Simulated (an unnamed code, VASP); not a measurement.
NaF: VASP beside the unnamed code

```
CELL_PARAMETERS angstrom
3.90675 0.00000 0.00000
-1.95337 3.34984 0.00000
0.00000 0.00000 4.55138
ATOMIC_POSITIONS crystal
Na 0.33256 0.66512 0.93750
Na 0.66744 0.33488 0.43750
F 0.33247 0.66495 0.43750
F 0.66753 0.33505 0.93750
```

Change from the starting cell: uniaxial_x strain +1.0%.

Alike in both runs: task single point; functional PBE; k mesh 12 × 12 × 6; occupations fermi-dirac, width 0.02 eV; no spin polarisation.

|  | VASP | unnamed code |
| --- | --- | --- |
| version | VASP 6.6.1 | unnamed code |
| potentials or method | VASP PAW PBE potentials, release 64 (Na_pv, F) | plane waves, PAW |
| plane-wave cutoff (eV) | 520 | 420 |
| valence electrons in the cell | 28 | 32 |

|  | VASP | unnamed code | unnamed code less VASP |
| --- | --- | --- | --- |
| gap on the k mesh at the Fermi level (eV) | 5.65 | 5.66 | +0.016 |
| pressure (GPa) | 2.1 | 2.1 | +0.03 |
| traceless stress, the component that is largest in VASP (GPa) | 0.65 | 0.64 | -0.005 |

VASP's potentials hold 28 valence electrons a cell and the unnamed code's 32, so a difference there can come from the potentials and not from the codes.

Cost of the runs:

|  | VASP | unnamed code |
| --- | --- | --- |
| wall time | not given | 9.9 s |
| run on | 1 core | 2 threads |
| processor | Intel Xeon 6975P-C (Granite Rapids) | Arm Neoverse N1 |
| launch command | `mpirun -np 1 vasp_std > vasp.out` | `dft run input.yaml --threads 2 --pin off --max-ram 2211MiB --backend cpu --events-out ev --progress --plain --runs-dir out` |

Each run was timed once on a shared host, so it is rough. A run may also have computed things that aren't shown. The unnamed code was a development build. These times show the scale of the cost.
